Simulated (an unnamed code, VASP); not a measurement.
## One calculation of InSe, two programs

```
In Se
1.0
     0.00095   -2.91549   -2.90524
    -2.91553    0.00104   -2.90543
     3.31195    3.29099   -6.20205
In Se
2 2
Direct
  0.99993 0.99992 0.99991
  0.49996 0.50007 0.49998
  0.23710 0.23660 0.28949
  0.76301 0.76340 0.71063
```

Change from the starting cell: cell x2, atoms moved at random (sigma 0.1 Å) and cell strained at random (1.5 %), then relaxed without symmetry.

Alike in both runs: functional PBE; k mesh 6 × 6 × 6; occupations gaussian, width 0.2 eV; no spin polarisation.

The unnamed code relaxed the structure, and its values are those at the end. VASP's run is a single point on that final structure, the one shown.

```csv
,VASP,unnamed code
version,VASP 6.6.1,unnamed code
potentials or method,"VASP PAW PBE potentials, release 64 (In_d, Se)","scalar-relativistic, plane waves, PAW"
plane-wave cutoff (eV),520,420
valence electrons in the cell,38,58
```

|  | VASP | unnamed code | unnamed code less VASP |
| --- | --- | --- | --- |
| gap on the k mesh at the Fermi level (eV) | none | none | - |
| pressure (GPa) | -0.1 | -0.1 | -0.01 |
| rms of the force components (eV/Å) | 0.003 | 0.005 | +0.0020 |

A gap of «none» marks a metal or a gap that the smearing closes. VASP's potentials hold 38 valence electrons a cell and the unnamed code's 58, so a difference there can come from the potentials and not from the codes.

Run times:

|  | unnamed code | VASP |
| --- | --- | --- |
| wall time | 6.6 min | not given |
| run on | 1 thread | 1 core |
| processor | Intel Xeon Platinum 8259CL (Skylake/Cascade Lake) | Intel Xeon Platinum 8259CL (Skylake/Cascade Lake) |
| launch command | `dft run input.yaml --threads 1 --pin off --max-ram 3072MiB --backend cpu --events-out ev --progress --plain --runs-dir out` | `mpirun -np 1 vasp_std > vasp.out` |

Each time is that of a single run on a host shared with other jobs, which can slow it. The unnamed code's time covers its whole relaxation, of 7 steps. The unnamed code was a development build. These times show the scale of the cost.
